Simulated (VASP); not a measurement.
**Ge4P: single point with PBE**

The system is Ge4P.

```
Ge P
1.0
     2.89153    1.66943    3.86443
    -2.89153    1.66943    3.86443
     0.00000   -3.33885    3.86443
Ge P
4 1
Direct
  0.00000 0.00000 0.50000
  0.50000 0.00000 0.00000
  0.00000 0.50000 0.00000
  0.50000 0.50000 0.50000
  0.00000 0.00000 0.00000
```

The cell was generated, and may not be a known phase.

```json
{
  "Program": "VASP 6.6.1",
  "Task": "single point",
  "Functional": "PBE",
  "Potentials or basis": "VASP PAW PBE potentials, release 64 (Ge_d, P)",
  "Cutoff": "520 eV",
  "k mesh": "6 × 6 × 6",
  "Occupations": "gaussian, width 0.1 eV",
  "Spin": "no spin polarisation",
  "Dipole correction": "no",
  "Further INCAR settings": "ALGO = Normal; EDIFF = 1e-07; NBANDS = 38"
}
```

```yaml
Pressure: 0.1 GPa
Band_gap_on_the_k_mesh: zero (an odd number of electrons rules out a gap without spin polarisation)
```

Stress tensor (GPa, compression positive):
```
 0.35  0.00  0.00
 0.00  0.35  0.00
 0.00  0.00 -0.30
```

Levels at points of the mesh, in eV from the Fermi level:
| k point | band 28 | band 29 | band 30 | band 31 | band 32 | band 33 | band 34 | band 35 |
| --- | --- | --- | --- | --- | --- | --- | --- | --- |
| (0.00, 0.00, 0.00) | -4.86 | -2.32 | -2.32 | -1.92 | 0.66 | 3.25 | 3.67 | 3.67 |
| (0.50, 0.00, 0.00) | -1.57 | -1.19 | -0.34 | -0.09 | 0.41 | 0.65 | 1.50 | 2.41 |
| (0.50, 0.50, 0.00) | -1.37 | -0.71 | -0.11 | 0.16 | 0.64 | 1.25 | 1.34 | 1.90 |
| (0.50, 0.50, 0.50) | -4.37 | -0.04 | 0.36 | 0.42 | 0.42 | 0.99 | 0.99 | 4.79 |

Wall time 87 s on 1 thread of Intel(R) Xeon(R) 6975P-C (Granite Rapids) (shared host), peak memory 0.27 GiB.

Caveat: an odd number of electrons without spin polarisation forces a metal; a magnetic or distorted state may lie lower.
